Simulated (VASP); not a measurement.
# InP in VASP: further runs

InP is run at these levels: PBE+D3(BJ); tasks: single point.

All numbers are computed with VASP 6.6.1; they aren't measurements. Logs are shortened: lines on timing, memory, paths and dates and some standing lists are left out, and cuts for length are marked.

## 1. The cell of the first run

The cell holds a slab with vacuum, 4 atoms: a = 4.203 Å, b = 4.203 Å, c = 18.508 Å, α = 90.00°, β = 90.00°, γ = 120.00°.

## 2. Single point, PBE+D3(BJ)

The input, INCAR:

```
SYSTEM = InP
PREC     = Accurate       ! precision mode
ENCUT    = 400            ! plane-wave cutoff, eV
EDIFF    = 1E-6           ! SCF threshold, eV
ISMEAR   = 0              ! smearing method
SIGMA    = 0.05           ! smearing width, eV
LREAL    = .False.        ! projectors in reciprocal space
LASPH    = .True.         ! aspherical terms in the spheres
NELM     = 120            ! most SCF steps
ALGO     = Normal         ! electronic algorithm
ISIF     = 2              ! what is computed and relaxed
LWAVE    = .False.        ! write WAVECAR
LCHARG   = .True.         ! write CHGCAR
LDIPOL   = .True.       
IDIPOL   = 3            
DIPOL    = 0.5 0.5 0.378
GGA      = PE             ! functional
IVDW     = 12             ! dispersion correction
LELF     = .True.         ! ELF
LVHAR    = .True.       
LVACPOTAV= .True.       
NBANDS   = 26             ! bands
GGA_COMPAT= .False.      
NELMDL   = -8
```

The input, KPOINTS:

```
regular mesh
0
Gamma
  9 9 1
  0 0 0
```

The input, POSCAR:

```
InP
1.0
    4.2027850595      0.0000000000      0.0000000000
   -2.1013925297      3.6397186282      0.0000000000
    0.0000000000      0.0000000000     18.5084735937
In P
2 2
Direct
    0.3333333333      0.6666666667      0.2703754457
    0.6666666667      0.3333333333      0.5126556518
    0.6666666667      0.3333333333      0.2431318810
    0.3333333333      0.6666666667      0.4854120871
```

Potentials or basis: VASP PAW PBE potentials, release 64 (In_d, P).

On the command line:

```bash
$ cat potpaw_PBE.64/In_d/POTCAR potpaw_PBE.64/P/POTCAR > POTCAR
$ mpirun -np 1 vasp_std > vasp.out
```

OUTCAR:

```text
SYSTEM = InP
   PREC = Accurate
   ENCUT = 400
   EDIFF = 1E-6
   ISMEAR = 0
   LREAL = .False.
   LASPH = .True.
   NELM = 120
   ISIF = 2
   GGA = PE
   IVDW = 12
   NELMDL = -8
 IVDW          = 12

 ion  position               nearest neighbor table
   1  0.333  0.667  0.270-   3 2.48   3 2.48   3 2.48
   2  0.667  0.333  0.513-   4 2.48   4 2.48   4 2.48
   3  0.667  0.333  0.243-   1 2.48   1 2.48   1 2.48
   4  0.333  0.667  0.485-   2 2.48   2 2.48   2 2.48

  LATTYP: Found a hexagonal cell.
 ALAT       =     4.2027850595
 C/A-ratio  =     4.4038591866

  Lattice vectors:

 A1 = (   4.2027850595,   0.0000000000,   0.0000000000)
 A2 = (  -2.1013925297,   3.6397186282,   0.0000000000)
 A3 = (   0.0000000000,   0.0000000000,  18.5084735937)

Analysis of symmetry for initial positions (statically):
=====================================================================
 Subroutine PRICEL returns:
 Original cell was already a primitive cell.

 Routine SETGRP: Setting up the symmetry group for a
 hexagonal supercell.

 Subroutine GETGRP returns: Found  6 space group operations
 (whereof  6 operations were pure point group operations)
 out of a pool of 24 trial point group operations.

The static configuration has the point symmetry C_3v.

Analysis of symmetry for dynamics (positions and initial velocities):
=====================================================================
 Subroutine PRICEL returns:
 Original cell was already a primitive cell.

 Routine SETGRP: Setting up the symmetry group for a
 hexagonal supercell.

 Subroutine GETGRP returns: Found  6 space group operations
 (whereof  6 operations were pure point group operations)
 out of a pool of 24 trial point group operations.

The dynamic configuration has the point symmetry C_3v.

 Subroutine INISYM returns: Found  6 space group operations
 (whereof  6 operations are pure point group operations),
 and found     1 'primitive' translations

----------------------------------------------------------------------------------------

                                     Primitive cell

  volume of cell :     283.1233

  direct lattice vectors                    reciprocal lattice vectors
     4.202785060  0.000000000  0.000000000     0.237937460  0.137373256  0.000000000
    -2.101392530  3.639718628  0.000000000     0.000000000  0.274746513  0.000000000
     0.000000000  0.000000000 18.508473594     0.000000000  0.000000000  0.054029307

  length of vectors
     4.202785060  4.202785059 18.508473594     0.274746513  0.274746513  0.054029307

  position of ions in fractional coordinates (direct lattice)
     0.333333333  0.666666667  0.270375446
     0.666666667  0.333333333  0.512655652
     0.666666667  0.333333333  0.243131881
     0.333333333  0.666666667  0.485412087

  ion indices of the primitive-cell ions
   primitive index   ion index
                 1           1
                 2           2
                 3           3
                 4           4

----------------------------------------------------------------------------------------

 KPOINTS: regular mesh

Automatic generation of k-mesh.
 Grid dimensions read from file:
 generate k-points for:    9    9    1

 Generating k-lattice:

  Cartesian coordinates                     Fractional coordinates (reciprocal lattice)
     0.026437496  0.015263695  0.000000000     0.111111111  0.000000000  0.000000000
     0.000000000  0.030527390  0.000000000     0.000000000  0.111111111  0.000000000
     0.000000000  0.000000000  0.054029307     0.000000000  0.000000000  1.000000000

  Length of vectors
     0.030527390  0.030527390  0.054029307

  Shift w.r.t. Gamma in fractional coordinates (k-lattice)
     0.000000000  0.000000000  0.000000000

 Subroutine IBZKPT returns following result:
 ===========================================

 Found     12 irreducible k-points:

 Following reciprocal coordinates:
            Coordinates               Weight
  0.000000  0.000000  0.000000      1.000000
  0.111111  0.000000  0.000000      6.000000
  0.222222  0.000000  0.000000      6.000000
  0.333333  0.000000  0.000000      6.000000
  0.444444  0.000000  0.000000      6.000000
  0.111111  0.111111  0.000000      6.000000
  0.222222  0.111111  0.000000     12.000000
  0.333333  0.111111  0.000000     12.000000
  0.444444  0.111111  0.000000      6.000000
  0.222222  0.222222  0.000000      6.000000
  0.333333  0.222222  0.000000     12.000000
  0.333333  0.333333  0.000000      2.000000
   k-points           NKPTS =     12   k-points in BZ     NKDIM =     12   number of bands    NBANDS=     26
   number of dos      NEDOS =    301   number of ions     NIONS =      4
   total plane-waves  NPLWV =  98784
   dimension x,y,z NGX =    28 NGY =   28 NGZ =  126
   dimension x,y,z NGXF=    56 NGYF=   56 NGZF=  252
   ions per type =               2   2
   NGX,Y,Z   is equivalent  to a cutoff of  11.08, 11.08, 11.32 a.u.
   NGXF,Y,Z  is equivalent  to a cutoff of  22.15, 22.15, 22.64 a.u.
 SYSTEM =  InP
   PREC   = accura    normal or accurate (medium, high low for compatibility)
   ISTART =      0    job   : 0-new  1-cont  2-samecut
   ICHARG =      2    charge: 1-file 2-atom 10-const
   ISPIN  =      1    spin polarized calculation?
   LNONCOLLINEAR =      F non collinear calculations
   LSORBIT =      F    spin-orbit coupling
   LASPH  =      T    aspherical Exc in radial PAW
   ENCUT  =  400.0 eV  29.40 Ry    5.42 a.u.   6.85  6.85 30.18*2*pi/ulx,y,z
   NELM   =    120;   NELMIN=  2; NELMDL= -8     # of ELM steps
   EDIFF  = 0.1E-05   stopping-criterion for ELM
   LREAL  =      F    real-space projection
[... 7 lines left out ...]
   TEBEG  =    0.0;   TEEND  =   0.0 temperature during run
   PSTRESS=    0.0 pullay stress
   NELECT =      36.0000    total number of electrons
   NUPDOWN=      -1.0000    fix difference up-down
   EMIN   =  10.00;   EMAX   =-10.00  energy-range for DOS
   EFERMI =   0.00;   METHOD = LEGACY
   ISMEAR =     0;   SIGMA  =   0.05  broadening in eV -4-tet -1-fermi 0-gaus
   EFERMI_NEDOS =   21; number of points for ismear=-14 and -15
   IALGO  =     38    algorithm
   IMIX   =      4    mixing-type and parameters
     AMIX     =   0.40;   BMIX     =  1.00
     AMIX_MAG =   1.60;   BMIX_MAG =  1.00
  volume/ion in A,a.u.               =      70.78       477.65
  Fermi-wavevector in a.u.,A,eV,Ry     =   0.823222  1.555665  9.220600  0.677695
  Thomas-Fermi vector in A             =   1.934695
   LORBIT       =      0    0 simple, 1 ext, 2 COOP (PROOUT), +10 PAW based schemes
   GGA     = PE    functional components
   LHFCALC =     F    Hartree Fock is set to
   AEXX    =    0.0000 exact exchange contribution
   IVDW    =    12    specifies the selected vdW correction
   LEPSILON=     F    determine dielectric tensor
   LRPA    =     F    only Hartree local field effects (RPA)
 non-spin polarized calculation
 Gauss-broadening in eV      SIGMA  =   0.05
  energy-cutoff  :      400.00
  volume of cell :      283.12
 maximum number of plane-waves:      5175
 NGX is ok and might be reduce to    28
   NGX = 13   NGY = 13   NGZ = 61

 number of electron      35.9999995 magnetization

 dipolmoment           0.000000      0.000000     -0.186906 electrons x Angstroem

 Free energy of the ion-electron system (eV)
  ---------------------------------------------------
  ext. energy  EPLUGINS =         0.00000000
  ---------------------------------------------------
  free energy    TOTEN  =       -15.14986765 eV

  energy without entropy =      -15.14954806  energy(sigma->0) =      -15.14970785

 E-fermi :  -1.0298     XC(G=0):  -4.2125

 val. band max:       -1.0889073642   @ k =   0.3333   0.3333   0.0000
 cond. band min:      -0.9834139621   @ k =   0.0000   0.0000   0.0000
 fundamental gap:      0.1054934021
 Fermi energy:        -1.0298175965

 k-point     1 :       0.0000    0.0000    0.0000
  band No.  band energies     occupation
      1     -16.2921      2.00000
      2     -16.1530      2.00000
      3     -16.1530      2.00000
      4     -16.0540      2.00000
      5     -16.0540      2.00000
      6     -15.1130      2.00000
[... 18 lines left out ...]
     25       3.3590      0.00000
     26       3.9616      0.00000

 k-point     2 :       0.1111    0.0000    0.0000
  band No.  band energies     occupation
      1     -16.2874      2.00000
      2     -16.1567      2.00000
      3     -16.1469      2.00000
      4     -16.0566      2.00000
      5     -16.0514      2.00000
      6     -15.1087      2.00000
[... 18 lines left out ...]
     25       3.3570      0.00000
     26       3.8292      0.00000

 k-point     3 :       0.2222    0.0000    0.0000
  band No.  band energies     occupation
      1     -16.2805      2.00000
      2     -16.1618      2.00000
      3     -16.1337      2.00000
      4     -16.0628      2.00000
      5     -16.0424      2.00000
      6     -15.1028      2.00000
[... 18 lines left out ...]
     25       4.1826      0.00000
     26       4.2361      0.00000

 k-point     4 :       0.3333    0.0000    0.0000
  band No.  band energies     occupation
      1     -16.2821      2.00000
      2     -16.1596      2.00000
      3     -16.1230      2.00000
      4     -16.0689      2.00000
      5     -16.0275      2.00000
      6     -15.1056      2.00000
[... 18 lines left out ...]
     25       4.8097      0.00000
     26       5.1552      0.00000
[... 148 lines left out ...]
      1     -16.2706      2.00000
      2     -16.1649      2.00000
      3     -16.1226      2.00000
      4     -16.0681      2.00000
      5     -16.0275      2.00000
      6     -15.0946      2.00000
[... 18 lines left out ...]
     25       4.0367      0.00000
     26       4.6455      0.00000

 k-point    11 :       0.3333    0.2222    0.0000
  band No.  band energies     occupation
      1     -16.2672      2.00000
      2     -16.1618      2.00000
      3     -16.1228      2.00000
      4     -16.0679      2.00000
      5     -16.0250      2.00000
      6     -15.0918      2.00000
[... 18 lines left out ...]
     25       4.7821      0.00000
     26       5.1878      0.00000

 k-point    12 :       0.3333    0.3333    0.0000
  band No.  band energies     occupation
      1     -16.2602      2.00000
      2     -16.1632      2.00000
      3     -16.1244      2.00000
      4     -16.0658      2.00000
      5     -16.0288      2.00000
      6     -15.0850      2.00000
[... 18 lines left out ...]
     25       4.7073      0.00000
     26       5.4436      0.00000

------------------------ aborting loop because EDIFF is reached ----------------------------------------

 Edisp (eV)   -0.68611

 E8    (eV) :    -0.3129

  FORCE on cell =-STRESS in cart. coord.  units (eV):
  Direction    XX          YY          ZZ          XY          YZ          ZX
  --------------------------------------------------------------------------------------
  -------------------------------------------------------------------------------------
  Total      -0.03641    -0.03641    -0.87723    -0.00000     0.00000    -0.00000
  in kB      -0.20604    -0.20604    -4.96420    -0.00000     0.00000    -0.00000
  external pressure =       -1.79 kB  Pullay stress =        0.00 kB

 VOLUME and BASIS-vectors are now :
 -----------------------------------------------------------------------------
  energy-cutoff  :      400.00
  volume of cell :      283.12
      direct lattice vectors                 reciprocal lattice vectors
     4.202785060  0.000000000  0.000000000     0.237937460  0.137373256  0.000000000
    -2.101392530  3.639718628  0.000000000     0.000000000  0.274746513  0.000000000
     0.000000000  0.000000000 18.508473594     0.000000000  0.000000000  0.054029307

 POSITION                                       TOTAL-FORCE (eV/Angst)
 -----------------------------------------------------------------------------------
     -0.00000      2.42648      5.00424        -0.000000      0.000000      0.161712
      2.10139      1.21324      9.48847        -0.000000     -0.000000     -0.104092
      2.10139      1.21324      4.50000         0.000000     -0.000000      0.032050
     -0.00000      2.42648      8.98424         0.000000      0.000000     -0.089671
 -----------------------------------------------------------------------------------
    total drift:                               -0.000001     -0.000001      0.001753

  FREE ENERGIE OF THE ION-ELECTRON SYSTEM (eV)
  ---------------------------------------------------
  free  energy   TOTEN  =       -15.8359791364 eV

  energy  without entropy=      -15.8356595463  energy(sigma->0) =      -15.83581934

 vacuum level on the upper side and lower side of the slab         2.424         4.635
```

Wall time 2.1 min (1 thread of Intel Xeon 8481C, shared host); peak memory 0.32 GiB.

What came out:

* Free energy: -15.8360 eV
* Largest force: 0.162 eV/Å
* Band gap on the k mesh: 0.11 eV (least direct gap 0.21 eV)
* Dispersion energy per atom: -0.172 eV

Forces on the atoms (eV/Å):
```
In   0.000  0.000  0.162
In   0.000  0.000 -0.104
P    0.000  0.000  0.032
P    0.000  0.000 -0.090
```

Levels at points of the mesh, in eV from the valence-band top:
```csv
k point,band 14,band 15,band 16,band 17,band 18,band 19,band 20,band 21,band 22,band 23
"(0.00, 0.00, 0.00)",-1.84,-1.29,-1.29,-0.11,-0.11,0.11,1.21,2.41,3.88,3.88
```

Caveat: semilocal functionals underestimate gaps, and a narrow one can read as zero; spin-orbit coupling is left out, which moves the levels of the heavy elements.

(Continued in part 2 of 3.)
